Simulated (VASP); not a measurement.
# TaNb2O5 (P4/mmm) in VASP: further runs

The runs below take TaNb2O5 through single point, with PBE.

Everything below comes from runs of VASP 6.6.1. Logs are shortened: lines on timing, memory, paths and dates and some standing lists are left out, and cuts for length are marked.

### Step 1. The cell of the first run

The structure is tetragonal, space group P4/mmm (No. 123). The conventional cell has a = 5.252 Å, b = 5.252 Å, c = 3.729 Å, α = 90.00°, β = 90.00°, γ = 90.00°. Ta (site symmetry 4/mmm) has 6 O at 1.86 to 1.96 Å within 2.5 Å. Within 3.5 Å of Nb (site symmetry mmm) lie 10 O at 2.63 Å and 4 Ta at 3.22 Å. Within 2.8 Å of O (site symmetry m2m) lie 1 Ta at 1.96 Å and 6 O at 2.48 to 2.77 Å and 4 Nb at 2.63 Å. Within 2.5 Å of O (site symmetry 4/mmm) lie 2 Ta at 1.86 Å.

The cell was generated, and may not be a known phase.

### Step 2. Single point, PBE

Contents of INCAR:

```
ALGO = Normal
EDIFF = 1E-6
ENCUT = 700
GGA = PE
GGA_COMPAT = False
ISIF = 2
ISMEAR = 0
LASPH = True
LCHARG = True
LELF = True
LREAL = False
LVHAR = True
LWAVE = False
NBANDS = 44
NELM = 120
PREC = Accurate
SIGMA = 0.15
```

Contents of KPOINTS:

```
k-points
0
Gamma
  3 3 4
```

Contents of POSCAR:

```
TaNb2O5
1.0
    5.2517333086      0.0000000000      0.0000000000
    0.0000000000      5.2517333086      0.0000000000
    0.0000000000      0.0000000000      3.7294384769
Ta Nb O
1 2 5
Direct
    0.0000000000      0.0000000000      0.0000000000
    0.0000000000      0.5000000000      0.5000000000
    0.5000000000      0.0000000000      0.5000000000
    0.7362544629      0.7362544629      0.0000000000
    0.2637455371      0.7362544629      0.0000000000
    0.7362544629      0.2637455371      0.0000000000
    0.0000000000      0.0000000000      0.5000000000
    0.2637455371      0.2637455371      0.0000000000
```

Potentials or basis: VASP PAW PBE potentials, release 64 (Ta_sv_GW, Nb_sv, O).

Run with:

```console
$ cat potpaw_PBE.64/Ta_sv_GW/POTCAR potpaw_PBE.64/Nb_sv/POTCAR potpaw_PBE.64/O/POTCAR > POTCAR
$ mpirun -np 1 vasp_std > vasp.out
```

OUTCAR:

```text
EDIFF = 1E-6
   ENCUT = 700
   GGA = PE
   ISIF = 2
   ISMEAR = 0
   LASPH = True
   LREAL = False
   NELM = 120
   PREC = Accurate

 ion  position               nearest neighbor table
   1  0.000  0.000  0.000-   7 1.86   7 1.86   6 1.96   4 1.96   8 1.96   5 1.96
   2  0.000  0.500  0.500-
   3  0.500  0.000  0.500-
   4  0.736  0.736  0.000-   1 1.96
   5  0.264  0.736  0.000-   1 1.96
   6  0.736  0.264  0.000-   1 1.96
   7  0.000  0.000  0.500-   1 1.86   1 1.86
   8  0.264  0.264  0.000-   1 1.96

  LATTYP: Found a simple tetragonal cell.
 ALAT       =     5.2517333086
 C/A-ratio  =     0.7101347798

  Lattice vectors:

 A1 = (   5.2517333086,   0.0000000000,   0.0000000000)
 A2 = (   0.0000000000,   5.2517333086,   0.0000000000)
 A3 = (   0.0000000000,   0.0000000000,   3.7294384769)

Analysis of symmetry for initial positions (statically):
=====================================================================
 Subroutine PRICEL returns:
 Original cell was already a primitive cell.

 Routine SETGRP: Setting up the symmetry group for a
 simple tetragonal supercell.

 Subroutine GETGRP returns: Found 16 space group operations
 (whereof 16 operations were pure point group operations)
 out of a pool of 16 trial point group operations.

The static configuration has the point symmetry D_4h.

Analysis of symmetry for dynamics (positions and initial velocities):
=====================================================================
 Subroutine PRICEL returns:
 Original cell was already a primitive cell.

 Routine SETGRP: Setting up the symmetry group for a
 simple tetragonal supercell.

 Subroutine GETGRP returns: Found 16 space group operations
 (whereof 16 operations were pure point group operations)
 out of a pool of 16 trial point group operations.

The dynamic configuration has the point symmetry D_4h.

 Subroutine INISYM returns: Found 16 space group operations
 (whereof 16 operations are pure point group operations),
 and found     1 'primitive' translations

----------------------------------------------------------------------------------------

                                     Primitive cell

  volume of cell :     102.8605

  direct lattice vectors                    reciprocal lattice vectors
     5.251733309  0.000000000  0.000000000     0.190413325  0.000000000  0.000000000
     0.000000000  5.251733309  0.000000000     0.000000000  0.190413325  0.000000000
     0.000000000  0.000000000  3.729438477     0.000000000  0.000000000  0.268136881

  length of vectors
     5.251733309  5.251733309  3.729438477     0.190413325  0.190413325  0.268136881

  position of ions in fractional coordinates (direct lattice)
     0.000000000  0.000000000  0.000000000
     0.000000000  0.500000000  0.500000000
     0.500000000  0.000000000  0.500000000
     0.736254463  0.736254463  0.000000000
     0.263745537  0.736254463  0.000000000
     0.736254463  0.263745537  0.000000000
     0.000000000  0.000000000  0.500000000
     0.263745537  0.263745537  0.000000000

  ion indices of the primitive-cell ions
   primitive index   ion index
                 1           1
                 2           2
                 3           3
                 4           4
                 5           5
                 6           6
                 7           7
                 8           8

----------------------------------------------------------------------------------------

 KPOINTS: k-points

Automatic generation of k-mesh.
 Grid dimensions read from file:
 generate k-points for:    3    3    4

 Generating k-lattice:

  Cartesian coordinates                     Fractional coordinates (reciprocal lattice)
     0.063471108  0.000000000  0.000000000     0.333333333  0.000000000  0.000000000
     0.000000000  0.063471108  0.000000000     0.000000000  0.333333333  0.000000000
     0.000000000  0.000000000  0.067034220     0.000000000  0.000000000  0.250000000

  Length of vectors
     0.063471108  0.063471108  0.067034220

  Shift w.r.t. Gamma in fractional coordinates (k-lattice)
     0.000000000  0.000000000  0.000000000

 Subroutine IBZKPT returns following result:
 ===========================================

 Found      9 irreducible k-points:

 Following reciprocal coordinates:
            Coordinates               Weight
  0.000000  0.000000  0.000000      1.000000
  0.333333  0.000000  0.000000      4.000000
  0.333333  0.333333  0.000000      4.000000
  0.000000  0.000000  0.250000      2.000000
  0.333333  0.000000  0.250000      8.000000
  0.333333  0.333333  0.250000      8.000000
  0.000000  0.000000  0.500000      1.000000
  0.333333  0.000000  0.500000      4.000000
  0.333333  0.333333  0.500000      4.000000
   k-points           NKPTS =      9   k-points in BZ     NKDIM =      9   number of bands    NBANDS=     44
   number of dos      NEDOS =    301   number of ions     NIONS =      8
   total plane-waves  NPLWV =  73728
   dimension x,y,z NGX =    48 NGY =   48 NGZ =   32
   dimension x,y,z NGXF=    96 NGYF=   96 NGZF=   64
   ions per type =               1   2   5
   NGX,Y,Z   is equivalent  to a cutoff of  15.19, 15.19, 14.26 a.u.
   NGXF,Y,Z  is equivalent  to a cutoff of  30.39, 30.39, 28.53 a.u.
 SYSTEM =  unknown system
   PREC   = accura    normal or accurate (medium, high low for compatibility)
   ISTART =      0    job   : 0-new  1-cont  2-samecut
   ICHARG =      2    charge: 1-file 2-atom 10-const
   ISPIN  =      1    spin polarized calculation?
   LNONCOLLINEAR =      F non collinear calculations
   LSORBIT =      F    spin-orbit coupling
   LASPH  =      T    aspherical Exc in radial PAW
   ENCUT  =  700.0 eV  51.45 Ry    7.17 a.u.  11.33 11.33  8.05*2*pi/ulx,y,z
   NELM   =    120;   NELMIN=  2; NELMDL= -5     # of ELM steps
   EDIFF  = 0.1E-05   stopping-criterion for ELM
   LREAL  =      F    real-space projection
   EDIFFG = 0.1E-04   stopping-criterion for IOM
   NSW    =      0    number of steps for IOM
   IBRION =     -1    ionic relax: 0-MD 1-quasi-New 2-CG
   NFREE  =      0    steps in history (QN), initial steepest desc. (CG)
   ISIF   =      2    stress and relaxation
   ISYM   =      2    0-nonsym 1-usesym 2-fastsym
   POTIM  = 0.5000    time-step for ionic-motion
   TEBEG  =    0.0;   TEEND  =   0.0 temperature during run
   PSTRESS=    0.0 pullay stress
   NELECT =      69.0000    total number of electrons
   NUPDOWN=      -1.0000    fix difference up-down
   EMIN   =  10.00;   EMAX   =-10.00  energy-range for DOS
   EFERMI =   0.00;   METHOD = LEGACY
   ISMEAR =     0;   SIGMA  =   0.15  broadening in eV -4-tet -1-fermi 0-gaus
   EFERMI_NEDOS =   21; number of points for ismear=-14 and -15
   IALGO  =     38    algorithm
   IMIX   =      4    mixing-type and parameters
     AMIX     =   0.40;   BMIX     =  1.00
     AMIX_MAG =   1.60;   BMIX_MAG =  1.00
  volume/ion in A,a.u.               =      12.86        86.77
  Fermi-wavevector in a.u.,A,eV,Ry     =   1.433095  2.708157 27.943113  2.053761
  Thomas-Fermi vector in A             =   2.552651
   LORBIT       =      0    0 simple, 1 ext, 2 COOP (PROOUT), +10 PAW based schemes
   GGA     = PE    functional components
   LHFCALC =     F    Hartree Fock is set to
   AEXX    =    0.0000 exact exchange contribution
   IVDW    =     0    specifies the selected vdW correction
   LEPSILON=     F    determine dielectric tensor
   LRPA    =     F    only Hartree local field effects (RPA)
 non-spin polarized calculation
 Gauss-broadening in eV      SIGMA  =   0.15
  energy-cutoff  :      700.00
  volume of cell :      102.86
 maximum number of plane-waves:      4354
 NGX is ok and might be reduce to    48

 number of electron      69.0000004 magnetization

 Free energy of the ion-electron system (eV)
  ---------------------------------------------------
  ext. energy  EPLUGINS =         0.00000000
  ---------------------------------------------------
  free energy    TOTEN  =       -68.09932612 eV

  energy without entropy =      -68.03076374  energy(sigma->0) =      -68.06504493

 E-fermi :   7.8622     XC(G=0): -11.4202

 val. band max:        7.8508704551   @ k =   0.0000   0.0000   0.5000
 cond. band min:       7.8709034397   @ k =   0.3333   0.0000   0.5000
 fundamental gap:      0.0200329845
 Fermi energy:         7.8622037467

 k-point     1 :       0.0000    0.0000    0.0000
  band No.  band energies     occupation
      1     -60.9926      2.00000
      2     -48.7574      2.00000
      3     -48.7504      2.00000
      4     -28.0538      2.00000
      5     -27.7002      2.00000
      6     -27.7002      2.00000
[... 36 lines left out ...]
     43       9.8709      0.00000
     44      10.4610      0.00000

 k-point     2 :       0.3333    0.0000    0.0000
  band No.  band energies     occupation
      1     -60.9926      2.00000
      2     -48.7556      2.00000
      3     -48.7521      2.00000
      4     -28.0528      2.00000
      5     -27.6994      2.00000
      6     -27.6921      2.00000
[... 36 lines left out ...]
     43       9.8985      0.00000
     44      10.2051      0.00000

 k-point     3 :       0.3333    0.3333    0.0000
  band No.  band energies     occupation
      1     -60.9926      2.00000
      2     -48.7548      2.00000
      3     -48.7530      2.00000
      4     -28.0518      2.00000
      5     -27.6914      2.00000
      6     -27.6913      2.00000
[... 271 lines left out ...]
     43      10.9099      0.00000
     44      12.1260      0.00000

 k-point     9 :       0.3333    0.3333    0.5000
  band No.  band energies     occupation
      1     -60.9903      2.00000
      2     -48.7514      2.00000
      3     -48.7497      2.00000
      4     -28.3429      2.00000
      5     -27.6826      2.00000
      6     -27.6826      2.00000
[... 36 lines left out ...]
     43      11.3282      0.00000
     44      12.2079      0.00000

------------------------ aborting loop because EDIFF is reached ----------------------------------------

  FORCE on cell =-STRESS in cart. coord.  units (eV):
  Direction    XX          YY          ZZ          XY          YZ          ZX
  --------------------------------------------------------------------------------------
  -------------------------------------------------------------------------------------
  Total        0.1635484      0.1635484      0.1830839      0.0000000      0.0000000     -0.0000000
  in kB        2.5474642      2.5474642      2.8517532      0.0000000      0.0000000     -0.0000000
  external PRESSURE =       2.6488939 kB  Pullay stress =       0.0000000 kB

 VOLUME and BASIS-vectors are now :
 -----------------------------------------------------------------------------
  energy-cutoff  :      700.00
  volume of cell :      102.86
      direct lattice vectors                 reciprocal lattice vectors
     5.251733309  0.000000000  0.000000000     0.190413325  0.000000000  0.000000000
     0.000000000  5.251733309  0.000000000     0.000000000  0.190413325  0.000000000
     0.000000000  0.000000000  3.729438477     0.000000000  0.000000000  0.268136881

 POSITION                                       TOTAL-FORCE (eV/Angst)
 -----------------------------------------------------------------------------------
      0.00000      0.00000      0.00000         0.000000      0.000000      0.000000
      0.00000      2.62587      1.86472         0.000000      0.000000      0.000000
      2.62587      0.00000      1.86472         0.000000      0.000000      0.000000
      3.86661      3.86661      0.00000        -0.043853     -0.043853      0.000000
      1.38512      3.86661      0.00000         0.043853     -0.043853     -0.000000
      3.86661      1.38512      0.00000        -0.043853      0.043853      0.000000
      0.00000      0.00000      1.86472         0.000000      0.000000      0.000000
      1.38512      1.38512      0.00000         0.043853      0.043853     -0.000000
 -----------------------------------------------------------------------------------
    total drift:                                0.000000      0.000000      0.000000

  FREE ENERGIE OF THE ION-ELECTRON SYSTEM (eV)
  ---------------------------------------------------
  free  energy   TOTEN  =       -68.0993261240 eV

  energy  without entropy=      -68.0307637424  energy(sigma->0) =      -68.06504493
```

It took 89 s on 1 thread of Intel Xeon Platinum 8259CL at 2.50GHz (Skylake/Cascade Lake), shared host; peak memory 0.29 GiB.

What came out:

```yaml
Free_energy: -68.0993 eV
Pressure: 0.3 GPa
Largest_force: 0.062 eV/Å
Band_gap_on_the_k_mesh: zero (an odd number of electrons rules out a gap without spin polarisation)
```

Forces on the atoms (eV/Å):
```
Ta   0.000  0.000  0.000
Nb   0.000  0.000  0.000
Nb   0.000  0.000  0.000
O   -0.044 -0.044  0.000
O    0.044 -0.044  0.000
O   -0.044  0.044  0.000
O    0.000  0.000  0.000
O    0.044  0.044  0.000
```

Caveat: the k points lie up to 0.42 Å⁻¹ apart, too coarse for converged energies and pressures of a metal; spin-orbit coupling is left out, which moves the levels of the heavy elements; an odd number of electrons without spin polarisation forces a metal; a magnetic or distorted state may lie lower.

### Step 3. Single point, PBE

This run uses another cell than the first one, of 10.78 Å³/atom.

Contents of INCAR:

```
SYSTEM = TaNb2O5
PREC     = Accurate       ! precision mode
ENCUT    = 700            ! plane-wave cutoff, eV
EDIFF    = 1E-6           ! SCF threshold, eV
ISMEAR   = 0              ! smearing method
SIGMA    = 0.15           ! smearing width, eV
LREAL    = .False.        ! projectors in reciprocal space
LASPH    = .True.         ! aspherical terms in the spheres
NELM     = 120            ! most SCF steps
ALGO     = Normal         ! electronic algorithm
ISIF     = 2              ! what is computed and relaxed
LWAVE    = .False.        ! write WAVECAR
LCHARG   = .False.        ! write CHGCAR
GGA      = PE             ! functional
NBANDS   = 44             ! bands
GGA_COMPAT= .False.
```

Contents of KPOINTS:

```
Automatic mesh
0
Gamma
  4 4 2
  0 0 0
```

Contents of POSCAR:

```
TaNb2O5
1.0
    3.6995312430      0.0000000000      0.0000000000
    0.0000000000      3.6995312430      0.0000000000
    0.0000000000      0.0000000000      6.3026901846
Ta Nb O
1 2 5
Direct
    0.0000000000      0.0000000000      0.5000000000
    0.0000000000      0.0000000000      0.0000000000
    0.5000000000      0.5000000000      0.5000000000
    0.0000000000      0.5000000000      0.3142283601
    0.5000000000      0.0000000000      0.6857716399
    0.5000000000      0.0000000000      0.3142283601
    0.0000000000      0.5000000000      0.6857716399
    0.5000000000      0.5000000000      0.0000000000
```

Potentials or basis: VASP PAW PBE potentials, release 64 (Ta_sv_GW, Nb_sv, O).

Run with:

```console
$ cat potpaw_PBE.64/Ta_sv_GW/POTCAR potpaw_PBE.64/Nb_sv/POTCAR potpaw_PBE.64/O/POTCAR > POTCAR
$ mpirun -np 1 vasp_std > vasp.out
```

It took 2 min on 1 thread of Intel Xeon Platinum 8375C at 2.90GHz (Ice Lake), shared host; peak memory 0.27 GiB.

Results (log left out):

```
Free energy            : -70.7818 eV
Pressure               : 0.0 GPa
Largest force          : 0.025 eV/Å
Band gap on the k mesh : zero (an odd number of electrons rules out a gap without spin polarisation)
```

Forces in eV/Å, atoms in the order of the input:
```
Ta   0.000  0.000  0.000
Nb   0.000  0.000  0.000
Nb   0.000  0.000  0.000
O    0.000  0.000 -0.025
O    0.000  0.000  0.025
O    0.000  0.000 -0.025
O    0.000  0.000  0.025
O    0.000  0.000  0.000
```

Stress tensor (GPa, compression positive):
```
 0.12  0.00  0.00
 0.00  0.12  0.00
 0.00  0.00 -0.33
```

Levels at points of the mesh, in eV from the Fermi level:
| k point | band 31 | band 32 | band 33 | band 34 | band 35 | band 36 | band 37 | band 38 |
| --- | --- | --- | --- | --- | --- | --- | --- | --- |
| (0.00, 0.00, 0.00) | -2.34 | -2.34 | -1.83 | -1.25 | -1.17 | 0.09 | 0.10 | 0.10 |
| (0.50, 0.00, 0.00) | -3.59 | -1.29 | -1.26 | 0.05 | 0.07 | 0.24 | 0.34 | 0.65 |
| (0.50, 0.50, 0.00) | -2.59 | -2.59 | -2.39 | -1.49 | 0.10 | 0.10 | 0.29 | 0.71 |
| (0.00, 0.00, 0.50) | -2.48 | -2.48 | -1.92 | -0.88 | -0.24 | 0.08 | 0.40 | 0.40 |
| (0.50, 0.00, 0.50) | -2.94 | -2.06 | -0.47 | -0.11 | -0.02 | 0.46 | 0.61 | 0.61 |
| (0.50, 0.50, 0.50) | -2.88 | -2.34 | -2.34 | -0.72 | 0.16 | 0.29 | 0.43 | 0.43 |

Caveat: the k points lie up to 0.50 Å⁻¹ apart, too coarse for converged energies and pressures of a metal; spin-orbit coupling is left out, which moves the levels of the heavy elements; an odd number of electrons without spin polarisation forces a metal; a magnetic or distorted state may lie lower.

The gap in the log of VASP goes by the Fermi energy; the results here count the filled bands.